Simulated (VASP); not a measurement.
# TiB2 (P6/mmm) in VASP: elastic constants with PBEsol

Aim: the elastic constants of TiB2 with PBEsol.

Program: VASP 6.6.1. These are calculated values, not measurements. Logs are shortened: lines on timing, memory, paths and dates and some standing lists are left out, and cuts for length are marked.

## (1) The cell of the first run

The structure is hexagonal, space group P6/mmm (No. 191). Conventional cell: a = 3.011 Å, b = 3.011 Å, c = 3.175 Å, α = 90.00°, β = 90.00°, γ = 120.00°. Ti (site symmetry 6/mmm) has 12 B at 2.35 Å and 8 Ti at 3.01 to 3.18 Å within 3.2 Å. Within 2.4 Å of B (site symmetry -6m2) lie 3 B at 1.74 Å and 6 Ti at 2.35 Å.

## (2) Elastic constants, PBEsol

Contents of INCAR:

```
PREC     = Accurate       # precision mode
ENCUT    = 600            # plane-wave cutoff, eV
EDIFF    = 1E-8           # SCF threshold, eV
ISMEAR   = -1             # smearing method
SIGMA    = 0.05           # smearing width, eV
LREAL    = F              # projectors in reciprocal space
LASPH    = T              # aspherical terms in the spheres
NELM     = 60             # most SCF steps
ALGO     = Normal         # electronic algorithm
ISIF     = 3              # what is computed and relaxed
LWAVE    = F              # write WAVECAR
LCHARG   = T              # write CHGCAR
GGA      = PS             # functional
NBANDS   = 16             # bands
IBRION   = 6              # ionic algorithm
NFREE    = 2            
POTIM    = 0.015          # step
NSW      = 1              # ionic steps
```

Contents of KPOINTS:

```
regular mesh
0
Gamma
  16 16 14
```

Contents of POSCAR:

```
TiB2
1.0
    3.0106841173      0.0000000000      0.0000000000
   -1.5053420587      2.6073289284      0.0000000000
    0.0000000000      0.0000000000      3.1752440572
Ti B
1 2
Direct
    0.0000000000      0.0000000000      0.0000000000
    0.3333333333      0.6666666667      0.5000000000
    0.6666666667      0.3333333333      0.5000000000
```

Potentials or basis: VASP PAW PBE potentials, release 64 (Ti_sv, B).

Launch:

```
$ cat potpaw_PBE.64/Ti_sv/POTCAR potpaw_PBE.64/B/POTCAR > POTCAR
$ mpirun -np 1 vasp_std > vasp.out
```

OUTCAR:

```text
PREC = Accurate
   ENCUT = 600
   EDIFF = 1E-8
   ISMEAR = -1
   LREAL = F
   LASPH = T
   NELM = 60
   ISIF = 3
   GGA = PS
   IBRION = 6
   NFREE = 2
   POTIM = 0.015
   NSW = 1

 ion  position               nearest neighbor table
   1  0.000  0.000  0.000-   2 2.35   3 2.35   2 2.35   3 2.35   3 2.35   3 2.35   2 2.35   2 2.35
                             3 2.35   3 2.35   2 2.35   2 2.35
   2  0.333  0.667  0.500-   3 1.74   3 1.74   3 1.74   1 2.35   1 2.35   1 2.35   1 2.35   1 2.35
                             1 2.35
   3  0.667  0.333  0.500-   2 1.74   2 1.74   2 1.74   1 2.35   1 2.35   1 2.35   1 2.35   1 2.35
                             1 2.35

  LATTYP: Found a hexagonal cell.
 ALAT       =     3.0106841173
 C/A-ratio  =     1.0546586535

  Lattice vectors:

 A1 = (   3.0106841173,   0.0000000000,   0.0000000000)
 A2 = (  -1.5053420587,   2.6073289284,   0.0000000000)
 A3 = (   0.0000000000,   0.0000000000,   3.1752440572)

Analysis of symmetry for initial positions (statically):
=====================================================================
 Subroutine PRICEL returns:
 Original cell was already a primitive cell.

 Routine SETGRP: Setting up the symmetry group for a
 hexagonal supercell.

 Subroutine GETGRP returns: Found 24 space group operations
 (whereof 24 operations were pure point group operations)
 out of a pool of 24 trial point group operations.

The static configuration has the point symmetry D_6h.

Analysis of symmetry for dynamics (positions and initial velocities):
=====================================================================
 Subroutine PRICEL returns:
 Original cell was already a primitive cell.

 Routine SETGRP: Setting up the symmetry group for a
 hexagonal supercell.

 Subroutine GETGRP returns: Found 24 space group operations
 (whereof 24 operations were pure point group operations)
[... 799 lines left out ...]
      5      -0.7842      2.00000
      6       3.4860      2.00000
[... 8 lines left out ...]
     15      19.0419      0.00000
     16      20.2033      0.00000

 [... further k-points ...]

------------------------ aborting loop because EDIFF is reached ----------------------------------------

  FORCE on cell =-STRESS in cart. coord.  units (eV):
  Direction    XX          YY          ZZ          XY          YZ          ZX
  --------------------------------------------------------------------------------------
  -------------------------------------------------------------------------------------
  Total        0.3696792      0.3696792      0.3508428     -0.0000000      0.0000000     -0.0000000
  in kB       23.7627942     23.7627942     22.5519979     -0.0000000      0.0000000     -0.0000000
  external PRESSURE =      23.3591955 kB  Pullay stress =       0.0000000 kB
[... 18 lines left out ...]
  FREE ENERGIE OF THE ION-ELECTRON SYSTEM (eV)
  ---------------------------------------------------
  free  energy   TOTEN  =       -25.7938654699 eV

  energy  without entropy=      -25.7916930376  energy(sigma->0) =      -25.79277925

 INTERNAL STRAIN TENSORS FROM STRAINED CELLS
 ============================================

 INTERNAL STRAIN TENSOR FOR ION    1 for displacements in x,y,z  (eV/Angst):
          X           Y           Z          XY          YZ          ZX
  --------------------------------------------------------------------------------
  x     0.00000     0.00000     0.00000     0.00000    -0.00000     0.00000
  y     0.00000     0.00000     0.00000     0.00000     0.00000     0.00000
  z     0.00000     0.00000     0.00000     0.00000     0.00000     0.00000

 INTERNAL STRAIN TENSORS FROM DISPLACED ATOMS
 ============================================

 INTERNAL STRAIN TENSOR FOR ION    1 for displacements in x,y,z  (eV/Angst):
          X           Y           Z          XY          YZ          ZX
  --------------------------------------------------------------------------------
  x     0.00000     0.00000     0.00000     0.00000     0.00000     0.00000
  y     0.00000     0.00000     0.00000     0.00000     0.00000     0.00000
  z     0.00000     0.00000     0.00000     0.00000     0.00000     0.00000

 INTERNAL STRAIN TENSOR FOR ION    3 for displacements in x,y,z  (eV/Angst):
          X           Y           Z          XY          YZ          ZX
  --------------------------------------------------------------------------------
  x    -0.00000     0.00000     0.00000     3.80994     0.00000     0.00000
  y     3.80994    -3.80994    -0.00000     0.00000     0.00000     0.00000
  z     0.00000     0.00000     0.00000     0.00000    -0.00000     0.00000

 Eigenvectors and eigenvalues of the dynamical matrix
 ----------------------------------------------------

   1 f  =   27.532993 THz   172.994895 2PiTHz  918.401777 cm-1   113.867257 meV
             X         Y         Z           dx          dy          dz
      0.000000  0.000000  0.000000    -0.000000    0.000000    0.000000
     -0.000000  1.738219  1.587622    -0.277689    0.650299    0.000000
      1.505342  0.869110  1.587622     0.277689   -0.650299    0.000000
[... 43 lines left out ...]
   9 f/i=    0.002091 THz     0.013138 2PiTHz    0.069746 cm-1     0.008647 meV
             X         Y         Z           dx          dy          dz
      0.000000  0.000000  0.000000    -0.000000    0.000000    0.829928
     -0.000000  1.738219  1.587622    -0.000000    0.000000    0.394474
      1.505342  0.869110  1.587622    -0.000000    0.000000    0.394474

--------------------------------------------------------------------------------------------------------

 ELASTIC MODULI CONTR FROM IONIC RELAXATION (kBar)
 Direction    XX          YY          ZZ          XY          YZ          ZX
 --------------------------------------------------------------------------------
 XX         -55.6502     55.6502      0.0000      0.0000      0.0000      0.0000
 YY          55.6502    -55.6502     -0.0000      0.0000     -0.0000      0.0000
 ZZ           0.0000     -0.0000     -0.0000     -0.0000     -0.0000      0.0000
 XY           0.0000      0.0000     -0.0000    -55.6502      0.0000      0.0000
 YZ           0.0000     -0.0000     -0.0000      0.0000     -0.0000      0.0000
 ZX           0.0000      0.0000      0.0000      0.0000      0.0000      0.0000
 --------------------------------------------------------------------------------

 TOTAL ELASTIC MODULI (kBar)
 Direction    XX          YY          ZZ          XY          YZ          ZX
 --------------------------------------------------------------------------------
 XX        6949.3593    703.8538   1116.5069     -0.0000      0.0000      0.0000
 YY         703.8538   6949.3593   1116.5069     -0.0000     -0.0000      0.0000
 ZZ        1116.5069   1116.5069   4889.4979     -0.0000     -0.0000      0.0000
 XY          -0.0000     -0.0000     -0.0000   3122.7527      0.0000      0.0000
 YZ           0.0000     -0.0000     -0.0000      0.0000   2845.7834     -0.0000
 ZX           0.0000     -0.0000      0.0000      0.0000     -0.0000   2845.7830
 --------------------------------------------------------------------------------
```

Wall time 68 min (1 thread of Oxide Virtual Turin-like, shared host); peak memory 0.88 GiB.

What came out:

| Item | Value |
| --- | --- |
| Voigt bulk modulus | 276 GPa |
| Highest phonon frequency at Γ | 918 cm⁻¹ |

Phonon frequencies in cm⁻¹ (negative: imaginary):
```
              q point                    frequencies
(0.000, 0.000, 0.000)  0 0 0 533 533 538 570 918 918
```

Elastic tensor in Voigt notation (GPa, in the Cartesian axes of the cell as first typed):
```
697  73 114   0   0   0
 73 697 114   0   0   0
114 114 491   0   0   0
  0   0   0 285   0   0
  0   0   0   0 285   0
  0   0   0   0   0 312
```

Clamped-ion elastic tensor (GPa):
```
703  67 114   0   0   0
 67 703 114   0   0   0
114 114 491   0   0   0
  0   0   0 285   0   0
  0   0   0   0 285   0
  0   0   0   0   0 318
```

On the elastic constants: the cell is under a pressure of 2.3 GPa, the mean of the first three numbers on OUTCAR's first "in kB" line. That line isn't among those quoted here. With IBRION = 6, VASP's tables follow a convention in which the nine constants of the upper-left block (C11, C12, …, C33) lack the cell's pressure, while stability, moduli and sound speeds follow from the slopes of stress against strain, which include it. So 2.3 GPa was added to those nine, and the others, such as C44, are unchanged. That makes C11 697 GPa in place of 695, and the Voigt bulk modulus 276 GPa in place of 274. The table in the OUTCAR excerpt is as VASP printed it.

Caveat: the cell is under stress, which shifts elastic constants; the PAW data sets were made with another functional, which shifts forces and pressure a little.
